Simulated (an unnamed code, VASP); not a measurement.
**One calculation of Zn3Cd2S5, two programs**

```
Zn Cd S
1.0
    -1.98539    1.98539   14.17612
     1.98539   -1.98539   14.17612
     1.98539    1.98539  -14.17612
Zn Cd S
3 2 5
Direct
  0.45396 0.95396 0.50000
  0.04604 0.54604 0.50000
  0.25000 0.75000 0.50000
  0.64805 0.14805 0.50000
  0.85195 0.35195 0.50000
  0.79597 0.79597 0.00000
  0.40793 0.40793 0.00000
  0.00000 0.00000 0.00000
  0.59207 0.59207 0.00000
  0.20403 0.20403 0.00000
```

Alike in both runs: functional PBE; k mesh 6 × 6 × 6; occupations gaussian, width 0.1 eV; no spin polarisation.

The unnamed code relaxed the structure, and its values are those at the end. VASP's run is a single point on that final structure, the one shown.

```csv
,VASP,unnamed code
version,VASP 6.6.1,unnamed code
potentials or method,"VASP PAW PBE potentials, release 64 (Zn, Cd, S)","scalar-relativistic, plane waves, PAW"
plane-wave cutoff (eV),520,420
valence electrons in the cell,90,106
```

VASP gave:

* gap on the k mesh at the Fermi level (eV): 1.48
* least direct gap on the mesh (eV): 1.48
* pressure (GPa): 0.3
* rms of the force components (eV/Å): 0.023

Which values does the unnamed code return?

gap on the k mesh at the Fermi level (eV): 1.47; least direct gap on the mesh (eV): 1.47; pressure (GPa): 0.0; rms of the force components (eV/Å): 0.015.

The functional is the same, so the differences come from potentials, cutoffs and numerics. VASP's potentials hold 90 valence electrons a cell and the unnamed code's 106, so a difference there can come from the potentials and not from the codes.

Run times:

|  | unnamed code | VASP |
| --- | --- | --- |
| wall time | 50 s | not given |
| run on | 4 threads | 1 core |
| processor | Arm Neoverse V1 | Intel Xeon Platinum 8559C (Emerald Rapids) |
| launch command | `dft run input.yaml --threads 4 --pin off --max-ram 8192MiB --backend cpu --events-out ev --progress --plain --runs-dir out` | `mpirun -np 1 vasp_std > vasp.out` |

Each time is that of a single run on a host shared with other jobs, which can slow it. The unnamed code's time covers its whole relaxation, of 4 steps. The unnamed code was a development build.
